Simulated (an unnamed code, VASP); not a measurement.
# Two plane-wave programs on Ta

File INCAR:

```
SYSTEM = Ta
ALGO = Normal
DIPOL = 0.5 0.5 0.500
EDIFF = 1E-6
ENCUT = 520
IDIPOL = 3
ISIF = 2
ISMEAR = -1
LASPH = .True.
LCHARG = .False.
LDIPOL = .True.
LREAL = .False.
LWAVE = .False.
NBANDS = 24
NELM = 60
PREC = Accurate
SIGMA = 0.1
```

File KPOINTS:

```
k-points
0
Gamma
  15 15 1
  0 0 0
```

The input POSCAR:

```
Ta
1.0
    2.8181880382      0.0000000000      0.0000000000
   -0.9393960127      2.6570131632      0.0000000000
    0.0000000000      0.0000000000     20.6021000000
Ta
3
Direct
    0.0000000000      0.0000000000      0.3883103714
    0.5000000000      0.5000000000      0.5000000000
    0.0000000000      0.0000000000      0.6116896286
```

Input for the unnamed code:

```yaml
crystal:
  lattice:
    - [2.8181880382, 0.0, 0.0]
    - [-0.9393960127, 2.6570131632, 0.0]
    - [0.0, 0.0, 20.6021]
  atoms:
    - { symbol: Ta, position: [0.0, 0.0, 0.3883103714] }
    - { symbol: Ta, position: [0.5, 0.5, 0.5] }
    - { symbol: Ta, position: [0.0, 0.0, 0.6116896286] }
kpoints:
  mp_grid: { grid: [15, 15, 1] }
scf:
  occupations: { method: fermi_dirac, width: 0.1 }
hamiltonian:
  xc: lda
  pseudopotentials: { kind: paw }
output:
  forces: true
  stress: true
  eigenvalues: true
  populations: true
efield:
  axis: 3
  amplitude: 0
  dipole_correction: true
```

Alike in both runs: task single point; functional LDA; k mesh 15 × 15 × 1; occupations fermi-dirac, width 0.1 eV; no spin polarisation.

|  | VASP | unnamed code |
| --- | --- | --- |
| version | VASP 6.6.1 | unnamed code |
| potentials or method | VASP PAW LDA potentials, release 64 (Ta_pv) | PAW with the unnamed code's default frozen-core files, scalar-relativistic |
| plane-wave cutoff (eV) | 520 | 420 |
| valence electrons in the cell | 33 | 39 |

VASP gave:

```
rms of the force components (eV/Å) : 0.204
```

Problem. What did the unnamed code give for the same quantities?

Solution. rms of the force components (eV/Å): 0.224.

LDA's correlation is that of Perdew and Zunger in VASP and of Perdew and Wang (1992) in the unnamed code. Atom by atom the forces differ by 0.019 eV/Å (rms over components). VASP's potentials hold 33 valence electrons a cell and the unnamed code's 39, so a difference there can come from the potentials and not from the codes.

Neither program's run includes spin-orbit coupling.

How long it took:

|  | unnamed code | VASP |
| --- | --- | --- |
| wall time | 14 s | not given |
| run on | 1 thread | 1 core |
| processor | Intel Xeon 6975P-C (Granite Rapids) | Intel Xeon Platinum 8259CL (Skylake/Cascade Lake) |
| launch command | `dft run input.yaml --threads 1 --pin off --max-ram 3584MiB --backend cpu --events-out ev --progress --plain --runs-dir out` | `mpirun -np 1 vasp_std > vasp.out` |

Each time is that of a single run on a shared host, so it is rough. A run may also have computed things that aren't shown. The unnamed code was a development build.
